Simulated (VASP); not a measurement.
# CoCu3HgSe4 (P-43m) in VASP: single point with LDA+U

Aim: the single point of CoCu3HgSe4 with LDA+U.

Program: VASP 6.6.1. These are calculated values, not measurements. Logs are shortened: lines on timing, memory, paths and dates and some standing lists are left out, and cuts for length are marked.

### Step 1. The cell of the first run

The structure is cubic, space group P-43m (No. 215). Conventional cell: a = 5.859 Å, b = 5.859 Å, c = 5.859 Å, α = 90.00°, β = 90.00°, γ = 90.00°. Co (site symmetry -43m) has 4 Se at 2.29 Å and 6 Cu at 2.93 Å within 3.0 Å. Within 3.3 Å of Cu (site symmetry -42m) lie 4 Se at 2.47 Å and 2 Co at 2.93 Å. Hg (site symmetry -43m) has 4 Se at 2.78 Å within 3.7 Å. Within 3.0 Å of Se (site symmetry 3m) lie 1 Co at 2.29 Å and 3 Cu at 2.47 Å and 1 Hg at 2.78 Å.

### Step 2. Single point, LDA+U, collinear spin, ferromagnetic start

The input, INCAR:

```
PREC     = Accurate       # precision mode
ENCUT    = 590            # plane-wave cutoff, eV
EDIFF    = 1E-6           # SCF threshold, eV
ISMEAR   = 0              # smearing method
SIGMA    = 0.05           # smearing width, eV
LREAL    = F              # projectors in reciprocal space
LASPH    = T              # aspherical terms in the spheres
NELM     = 300            # most SCF steps
ALGO     = All            # electronic algorithm
ISIF     = 2              # what is computed and relaxed
LWAVE    = F              # write WAVECAR
LCHARG   = F              # write CHGCAR
ISPIN    = 2              # spin polarisation
MAGMOM   = 4 0 0 0 0 0 0 0 0 # initial moments
LORBIT   = 11             # projections on sites
LMAXMIX  = 4              # l up to which the mixer works
LDAU     = T              # DFT+U
LDAUTYPE = 1            
LDAUL    = 2 -1 -1 -1     # shell
LDAUU    = 4 0 0 0        # U, eV
LDAUJ    = 0.9 0 0 0    
LDAUPRINT= 1            
NBANDS   = 53             # bands
GGA_COMPAT= F            
ISEARCH  = 1            
KPAR     = 4
```

The input, KPOINTS:

```
Automatic mesh
0
Gamma
  3 3 3
```

The input, POSCAR:

```
CoCu3HgSe4
1.0
    5.8590722900      0.0000000000      0.0000000000
    0.0000000000      5.8590722900      0.0000000000
    0.0000000000      0.0000000000      5.8590722900
Co Cu Hg Se
1 3 1 4
Direct
    0.0000000000      0.0000000000      0.0000000000
    0.0000000000      0.5000000000      0.0000000000
    0.0000000000      0.0000000000      0.5000000000
    0.5000000000      0.0000000000      0.0000000000
    0.5000000000      0.5000000000      0.5000000000
    0.2257320000      0.2257320000      0.2257320000
    0.7742680000      0.7742680000      0.2257320000
    0.2257320000      0.7742680000      0.7742680000
    0.7742680000      0.2257320000      0.7742680000
```

Potentials or basis: VASP PAW LDA potentials, release 64 (Co, Cu, Hg, Se).

Launch:

```console
$ cat potpaw_LDA.64/Co/POTCAR potpaw_LDA.64/Cu/POTCAR potpaw_LDA.64/Hg/POTCAR potpaw_LDA.64/Se/POTCAR > POTCAR
$ mpirun -np 4 vasp_std > vasp.out
```

OUTCAR:

```text
PREC = Accurate
   ENCUT = 590
   EDIFF = 1E-6
   ISMEAR = 0
   LREAL = F
   LASPH = T
   NELM = 300
   ISIF = 2
   ISPIN = 2
   LORBIT = 11

 ion  position               nearest neighbor table
   1  0.000  0.000  0.000-   6 2.29   7 2.29   8 2.29   9 2.29   3 2.93   4 2.93   2 2.93   3 2.93
                             2 2.93   4 2.93
   2  0.000  0.500  0.000-   6 2.47   7 2.47   8 2.47   9 2.47   1 2.93   1 2.93
   3  0.000  0.000  0.500-   6 2.47   7 2.47   8 2.47   9 2.47   1 2.93   1 2.93
   4  0.500  0.000  0.000-   6 2.47   7 2.47   8 2.47   9 2.47   1 2.93   1 2.93
   5  0.500  0.500  0.500-   6 2.78   7 2.78   8 2.78   9 2.78
   6  0.226  0.226  0.226-   1 2.29   2 2.47   3 2.47   4 2.47   5 2.78
   7  0.774  0.774  0.226-   1 2.29   2 2.47   3 2.47   4 2.47   5 2.78
   8  0.226  0.774  0.774-   1 2.29   2 2.47   3 2.47   4 2.47   5 2.78
   9  0.774  0.226  0.774-   1 2.29   2 2.47   3 2.47   4 2.47   5 2.78

  LATTYP: Found a simple cubic cell.
 ALAT       =     5.8590722900

  Lattice vectors:

 A1 = (   5.8590722900,   0.0000000000,   0.0000000000)
 A2 = (   0.0000000000,   5.8590722900,   0.0000000000)
 A3 = (   0.0000000000,   0.0000000000,   5.8590722900)

Analysis of symmetry for initial positions (statically):
=====================================================================
 Subroutine PRICEL returns:
 Original cell was already a primitive cell.

 Routine SETGRP: Setting up the symmetry group for a
 simple cubic supercell.

 Subroutine GETGRP returns: Found 24 space group operations
 (whereof 24 operations were pure point group operations)
 out of a pool of 48 trial point group operations.

The static configuration has the point symmetry T_d .

Analysis of symmetry for dynamics (positions and initial velocities):
=====================================================================
 Subroutine PRICEL returns:
 Original cell was already a primitive cell.

 Routine SETGRP: Setting up the symmetry group for a
 simple cubic supercell.

 Subroutine GETGRP returns: Found 24 space group operations
 (whereof 24 operations were pure point group operations)
 out of a pool of 48 trial point group operations.

The dynamic configuration has the point symmetry T_d .

Analysis of structural, dynamic, and magnetic symmetry:
=====================================================================
 Subroutine PRICEL returns:
 Original cell was already a primitive cell.

 Routine SETGRP: Setting up the symmetry group for a
 simple cubic supercell.

 Subroutine GETGRP returns: Found 24 space group operations
 (whereof 24 operations were pure point group operations)
 out of a pool of 48 trial point group operations.

The overall configuration has the point symmetry T_d .

 Subroutine INISYM returns: Found 24 space group operations
 (whereof 24 operations are pure point group operations),
 and found     1 'primitive' translations

----------------------------------------------------------------------------------------

                                     Primitive cell

  volume of cell :     201.1345

  direct lattice vectors                    reciprocal lattice vectors
     5.859072290  0.000000000  0.000000000     0.170675484  0.000000000  0.000000000
     0.000000000  5.859072290  0.000000000     0.000000000  0.170675484  0.000000000
     0.000000000  0.000000000  5.859072290     0.000000000  0.000000000  0.170675484

  length of vectors
     5.859072290  5.859072290  5.859072290     0.170675484  0.170675484  0.170675484

  position of ions in fractional coordinates (direct lattice)
     0.000000000  0.000000000  0.000000000
     0.000000000  0.500000000  0.000000000
     0.000000000  0.000000000  0.500000000
     0.500000000  0.000000000  0.000000000
     0.500000000  0.500000000  0.500000000
     0.225732000  0.225732000  0.225732000
     0.774268000  0.774268000  0.225732000
     0.225732000  0.774268000  0.774268000
     0.774268000  0.225732000  0.774268000

  ion indices of the primitive-cell ions
   primitive index   ion index
[... 99 lines left out ...]
 maximum number of plane-waves:      6619
 NGX is ok and might be reduce to    48

atom =   1  type =  1  l = 2

 onsite density matrix

spin component  1

  0.9303  0.0000  0.0000  0.0000  0.0000
  0.0000  0.9303 -0.0000  0.0000 -0.0000
  0.0000 -0.0000  0.9642 -0.0000  0.0000
  0.0000  0.0000 -0.0000  0.9303 -0.0000
  0.0000 -0.0000  0.0000 -0.0000  0.9642

spin component  2

  0.8005 -0.0000  0.0000 -0.0000 -0.0000
 -0.0000  0.8005 -0.0000 -0.0000 -0.0000
  0.0000 -0.0000  0.1414  0.0000  0.0000
 -0.0000 -0.0000  0.0000  0.8005  0.0000
 -0.0000 -0.0000  0.0000  0.0000  0.1414

 occupancies and eigenvectors

  o =  0.1414  v =  0.0000  0.0000  0.0000  0.0000  0.0000  0.0000 -0.0000 -0.0872 -0.0000  0.9962      0.0000  0.0000  0.0000  0.0000  0.0000  0.0000  0.0000  0.0000  0.0000  0.0000
  o =  0.1414  v =  0.0000  0.0000  0.0000  0.0000  0.0000  0.0000  0.0000  0.9962 -0.0000  0.0872      0.0000  0.0000  0.0000  0.0000  0.0000  0.0000  0.0000  0.0000  0.0000  0.0000
  o =  0.8005  v =  0.0000  0.0000  0.0000  0.0000  0.0000  1.0000  0.0000  0.0000  0.0000  0.0000      0.0000  0.0000  0.0000  0.0000  0.0000  0.0000  0.0000  0.0000  0.0000  0.0000
  o =  0.8005  v =  0.0000  0.0000  0.0000  0.0000  0.0000  0.0000  0.9287 -0.0000  0.3708 -0.0000      0.0000  0.0000  0.0000  0.0000  0.0000  0.0000  0.0000  0.0000  0.0000  0.0000
  o =  0.8005  v =  0.0000  0.0000  0.0000  0.0000  0.0000  0.0000  0.3708  0.0000 -0.9287 -0.0000      0.0000  0.0000  0.0000  0.0000  0.0000  0.0000  0.0000  0.0000  0.0000  0.0000
  o =  0.9303  v =  0.0000 -0.9944  0.0000  0.1056  0.0000  0.0000  0.0000  0.0000  0.0000  0.0000      0.0000  0.0000  0.0000  0.0000  0.0000  0.0000  0.0000  0.0000  0.0000  0.0000
  o =  0.9303  v =  1.0000  0.0000  0.0000  0.0000  0.0000  0.0000  0.0000  0.0000  0.0000  0.0000      0.0000  0.0000  0.0000  0.0000  0.0000  0.0000  0.0000  0.0000  0.0000  0.0000
  o =  0.9303  v =  0.0000 -0.1056 -0.0000 -0.9944 -0.0000  0.0000  0.0000  0.0000  0.0000  0.0000      0.0000  0.0000  0.0000  0.0000  0.0000  0.0000  0.0000  0.0000  0.0000  0.0000
  o =  0.9642  v =  0.0000  0.0000 -0.0002 -0.0000  1.0000  0.0000  0.0000  0.0000  0.0000  0.0000      0.0000  0.0000  0.0000  0.0000  0.0000  0.0000  0.0000  0.0000  0.0000  0.0000
  o =  0.9642  v =  0.0000  0.0000  1.0000 -0.0000  0.0002  0.0000  0.0000  0.0000  0.0000  0.0000      0.0000  0.0000  0.0000  0.0000  0.0000  0.0000  0.0000  0.0000  0.0000  0.0000

 number of electron      77.9999995 magnetization       3.1110776

 Free energy of the ion-electron system (eV)
  ---------------------------------------------------
  ext. energy  EPLUGINS =         0.00000000
  ---------------------------------------------------
  free energy    TOTEN  =       -37.68308591 eV

  energy without entropy =      -37.67625694  energy(sigma->0) =      -37.67967142

 E-fermi :   3.0522     XC(G=0):  -9.8352

 val. band max:        2.9988235056   @ k =   0.3333   0.0000   0.0000
 cond. band min:       3.0778367716   @ k =   0.3333   0.3333   0.0000
 fundamental gap:      0.0790132660
 Fermi energy:         3.0521515663

 spin component 1

 k-point     1 :       0.0000    0.0000    0.0000
  band No.  band energies     occupation
      1     -11.0528      1.00000
      2     -10.0967      1.00000
      3     -10.0967      1.00000
      4     -10.0967      1.00000
      5      -3.6410      1.00000
      6      -3.6410      1.00000
[... 205 lines left out ...]
     50       8.9189      0.00000
     51       9.9882      0.00000
 Fermi energy:         3.0521515663

 spin component 2

 k-point     1 :       0.0000    0.0000    0.0000
  band No.  band energies     occupation
      1     -10.9293      1.00000
      2      -9.9677      1.00000
      3      -9.9677      1.00000
      4      -9.9677      1.00000
      5      -3.5987      1.00000
      6      -3.5987      1.00000
[... 205 lines left out ...]
     50       9.0090      0.00000
     51      10.0041      0.00000
 [bands above 51 left out]

------------------------ aborting loop because EDIFF is reached ----------------------------------------

  FORCE on cell =-STRESS in cart. coord.  units (eV):
  Direction    XX          YY          ZZ          XY          YZ          ZX
  --------------------------------------------------------------------------------------
  -------------------------------------------------------------------------------------
  Total       -5.3475816     -5.3475816     -5.3475816      0.0000000      0.0000000      0.0000000
  in kB      -42.5972375    -42.5972375    -42.5972375      0.0000000      0.0000000      0.0000000
  external PRESSURE =     -42.5972375 kB  Pullay stress =       0.0000000 kB

 VOLUME and BASIS-vectors are now :
 -----------------------------------------------------------------------------
  energy-cutoff  :      590.00
  volume of cell :      201.13
      direct lattice vectors                 reciprocal lattice vectors
     5.859072290  0.000000000  0.000000000     0.170675484  0.000000000  0.000000000
     0.000000000  5.859072290  0.000000000     0.000000000  0.170675484  0.000000000
     0.000000000  0.000000000  5.859072290     0.000000000  0.000000000  0.170675484

 POSITION                                       TOTAL-FORCE (eV/Angst)
 -----------------------------------------------------------------------------------
      0.00000      0.00000      0.00000        -0.000000     -0.000000      0.000000
      0.00000      2.92954      0.00000        -0.000000     -0.000000      0.000000
      0.00000      0.00000      2.92954        -0.000000     -0.000000      0.000000
      2.92954      0.00000      0.00000        -0.000000     -0.000000      0.000000
      2.92954      2.92954      2.92954        -0.000000     -0.000000      0.000000
      1.32258      1.32258      1.32258         0.622723      0.622723      0.622723
      4.53649      4.53649      1.32258        -0.622723     -0.622723      0.622723
      1.32258      4.53649      4.53649         0.622723     -0.622723     -0.622723
      4.53649      1.32258      4.53649        -0.622723      0.622723     -0.622723
 -----------------------------------------------------------------------------------
    total drift:                               -0.000000     -0.000000     -0.000000

  FREE ENERGIE OF THE ION-ELECTRON SYSTEM (eV)
  ---------------------------------------------------
  free  energy   TOTEN  =       -37.6830859088 eV

  energy  without entropy=      -37.6762580235  energy(sigma->0) =      -37.67967197

 total charge

# of ion       s       p       d       tot
------------------------------------------
    1        0.430   0.469   7.374   8.273
    2        0.370   0.321   9.223   9.913
    3        0.370   0.321   9.223   9.913
    4        0.370   0.321   9.223   9.913
    5        0.810   0.251   9.367  10.427
    6        1.462   2.316   0.059   3.836
    7        1.462   2.316   0.059   3.836
    8        1.462   2.316   0.059   3.836
    9        1.462   2.316   0.059   3.836
--------------------------------------------------
tot          8.196  10.945  44.646  63.786

 magnetization (x)

# of ion       s       p       d       tot
------------------------------------------
    1        0.008   0.029   2.035   2.072
    2        0.005   0.003   0.103   0.111
    3        0.005   0.003   0.103   0.111
    4        0.005   0.003   0.103   0.111
    5       -0.026   0.021   0.015   0.010
    6        0.003   0.109  -0.001   0.110
    7        0.003   0.109  -0.001   0.110
    8        0.003   0.109  -0.001   0.110
    9        0.003   0.109  -0.001   0.110
--------------------------------------------------
tot          0.006   0.495   2.356   2.857
```

It took 67 s on 4 MPI ranks of Intel Xeon 6975P-C (Granite Rapids), shared host; peak memory 0.41 GiB.

What came out:

| Property | Result |
| --- | --- |
| Free energy | -37.6831 eV |
| Pressure | -4.3 GPa |
| Largest force | 1.079 eV/Å |
| Net moment | 3.11 μB per cell |
| Site moments | Co +2.07; Cu +0.11; Hg +0.01; Se +0.11 μB |
| Valence electrons inside the program's atomic spheres | Co 8.27; Cu 9.91; Hg 10.43; Se 3.84 |

Forces on the atoms (eV/Å):
```
Co   0.000  0.000  0.000
Cu   0.000  0.000  0.000
Cu   0.000  0.000  0.000
Cu   0.000  0.000  0.000
Hg   0.000  0.000  0.000
Se   0.623  0.623  0.623
Se  -0.623 -0.623  0.623
Se   0.623 -0.623 -0.623
Se  -0.623  0.623 -0.623
```

Eigenvalues of the final occupation matrices:
```
    site  spin  trace               eigenvalues
site 1 d     1   4.72  0.93 0.93 0.93 0.96 0.96
site 1 d     2   2.68  0.14 0.14 0.80 0.80 0.80
```

Caveat: the cell stands under tension; spin-orbit coupling is left out, which moves the levels of the heavy elements; forces of over 1 eV/Å act on the atoms, so gaps and moduli don't describe the material at rest. The state reached can hang on the start; a lower one may exist.
